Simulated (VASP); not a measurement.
The system is NaCuH3.

```xyz
5
Lattice="3.4412 0.0000 0.0000 0.0000 3.4412 0.0000 0.0000 0.0000 3.6455" Properties=species:S:1:pos:R:3 pbc="T T T"
Na    0.0000    0.0000    0.0000
Cu    1.7206    1.7206    1.8228
H     0.0000    1.7206    1.8228
H     1.7206    0.0000    1.8228
H     1.7206    1.7206    0.0000
```

- Program: VASP 6.6.1
- Task: relaxation of cell and atoms
- Functional: PBE
- Potentials or basis: VASP PAW PBE potentials, release 64 (Na_pv, Cu, H)
- Cutoff: 600 eV
- k mesh: 6 × 6 × 6
- Occupations: gaussian, width 0.1 eV
- Spin: no spin polarisation

At the start: pressure 0.2 GPa; volume 8.63 Å³/atom.

Q: Where does the relaxation end?

A: Over 6 steps the energy falls by 2.3 meV/atom and the volume is 8.61 Å³/atom (-0.2 %); space group P4/mmm (No. 123, to 0.1 Å) before, Pm-3m (No. 221, to 0.1 Å).

Step by step:
```
step  energy change (eV)  largest force (eV/Å)  pressure (GPa)  volume (Å³)
   1              0.0000                0.0000            0.17        43.17
   2             -0.0024                0.0000            0.04        43.22
   3             -0.0078                0.0000           -0.29        43.39
   4             -0.0102                0.0000           -0.81        43.68
   5             -0.0104                0.0000           -0.71        43.62
   6             -0.0115                0.0000            0.12        43.07
```

Final structure:
```cif
data_structure
_symmetry_space_group_name_H-M 'P 1'
_symmetry_Int_Tables_number 1
_cell_length_a 3.5078
_cell_length_b 3.5078
_cell_length_c 3.5000
_cell_angle_alpha 90.000
_cell_angle_beta 90.000
_cell_angle_gamma 90.000
_cell_volume 43.07
loop_
_atom_site_label
_atom_site_type_symbol
_atom_site_fract_x
_atom_site_fract_y
_atom_site_fract_z
_atom_site_occupancy
Na1 Na 0.00000 0.00000 0.00000 1
Cu1 Cu 0.50000 0.50000 0.50000 1
H1 H 0.00000 0.50000 0.50000 1
H2 H 0.50000 0.00000 0.50000 1
H3 H 0.50000 0.50000 0.00000 1
```

Caveat: an odd number of electrons without spin polarisation forces a metal; a magnetic or distorted state may lie lower.

The PBE cell relaxation behind this (5 atoms in its input) took 76 s of wall time on one MPI rank of Intel Xeon 8481C. The command was `mpirun -np 1 vasp_std > vasp.out`. The host was shared with other jobs, which can slow a run.
